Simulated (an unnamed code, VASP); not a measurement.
**TeO4 in VASP and in the unnamed code**

```xyz
5
Lattice="4.3239 0.0000 0.0000 -2.1619 3.7446 0.0000 0.0000 0.0000 3.8842" Properties=species:S:1:pos:R:3 pbc="T T T"
Te    0.0000    0.0000    0.0000
O     2.1619    0.0000    0.0000
O    -1.0810    1.8723    0.0000
O     1.0810    1.8723    0.0000
O     0.0000    0.0000    1.9421
```

Alike in both runs: functional PBE; k mesh 4 × 4 × 4; occupations gaussian, width 0.2 eV; no spin polarisation.

The unnamed code relaxed the structure, and its values are those at the end. VASP's run is a single point on that final structure, the one shown.

```csv
,VASP,unnamed code
version,VASP 6.6.1,unnamed code
potentials or method,"VASP PAW PBE potentials, release 64 (Te, O)","scalar-relativistic, plane waves, PAW"
plane-wave cutoff (eV),600,420
valence electrons in the cell,30,40
```

|  | VASP | unnamed code | unnamed code less VASP |
| --- | --- | --- | --- |
| gap on the k mesh at the Fermi level (eV) | none | none | - |
| pressure (GPa) | -0.9 | -0.1 | +0.88 |

A gap of «none» marks a metal or a gap that the smearing closes. With one functional, cell and mesh, what is left measures potentials, basis and numerics. VASP's potentials hold 30 valence electrons a cell and the unnamed code's 40, so a difference there can come from the potentials and not from the codes.

The k mesh is coarse, so the values compare programs but aren't converged. Spin-orbit coupling is off throughout.

Run times:

|  | VASP | unnamed code |
| --- | --- | --- |
| wall time | not given | 14 s |
| run on | 1 core | 1 thread |
| processor | Intel Xeon 8259CL | AMD EPYC 7R43 (Zen 3) |
| launch command | `mpirun -np 1 vasp_std > vasp.out` | `dft run input.yaml --threads 1 --pin off --max-ram 2560MiB --backend cpu --events-out ev --progress --plain --runs-dir out` |

Each time is that of a single run on a host shared with other jobs, which can slow it. The unnamed code's time covers its whole relaxation, of 9 steps. The unnamed code was a development build. These times show the scale of the cost.
